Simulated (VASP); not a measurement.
Set up this calculation in VASP 6.6.1, as the native input.

```
Task                   : single point
Functional             : PBE
Dispersion             : D3(BJ)
Potentials or basis    : VASP PAW PBE potentials, release 64 (Sn_d, S)
Cutoff                 : 500 eV
k mesh                 : 12 × 12 × 6
Occupations            : tetrahedron
Spin                   : no spin polarisation
Dipole correction      : no
Further INCAR settings : ALGO = Normal; EDIFF = 1e-06; NBANDS = 20
```

The structure of SnS2 lies in POSCAR:

```
SnS2
1.0
    3.6697414776      0.0000000000      0.0000000000
   -1.8348707388      3.1463084515      0.0000000000
    0.0000000000      0.0000000000      5.7999210185
Sn S
1 2
Direct
    0.0000000000      0.0000000000      0.0000000000
    0.6666666667      0.3333333333      0.2548559188
    0.3333333333      0.6666666667      0.7451440812
```

The input as run:

INCAR

```
SYSTEM = SnS2
  PREC = Accurate
  ENCUT = 500
  EDIFF = 1E-6
  ISMEAR = -4
  SIGMA = 0.05
  LREAL = .FALSE.
  LASPH = .TRUE.
  NELM = 120
  ALGO = Normal
  ISIF = 2
  LWAVE = .FALSE.
  LCHARG = .FALSE.
  GGA = PE
  IVDW = 12
  NBANDS = 20
  GGA_COMPAT = .FALSE.
```

KPOINTS

```
Automatic mesh
0
G
  12 12 6
  0 0 0
```

Potentials or basis: VASP PAW PBE potentials, release 64 (Sn_d, S).

The run is started by

```sh
$ cat potpaw_PBE.64/Sn_d/POTCAR potpaw_PBE.64/S/POTCAR > POTCAR
$ mpirun -np 1 vasp_std > vasp.out
```

It gave:

```json
{
  "Pressure": "0.7 GPa",
  "Largest force": "0.056 eV/Å",
  "Band gap on the k mesh": "1.25 eV (least direct gap 1.83 eV)",
  "Dispersion energy per atom": "-0.332 eV"
}
```

Caveat: spin-orbit coupling is left out, which moves the levels of the heavy elements.

It took 3.3 min on 1 thread of Oxide Virtual Turin-like Processor (shared host), peak memory 0.37 GiB.
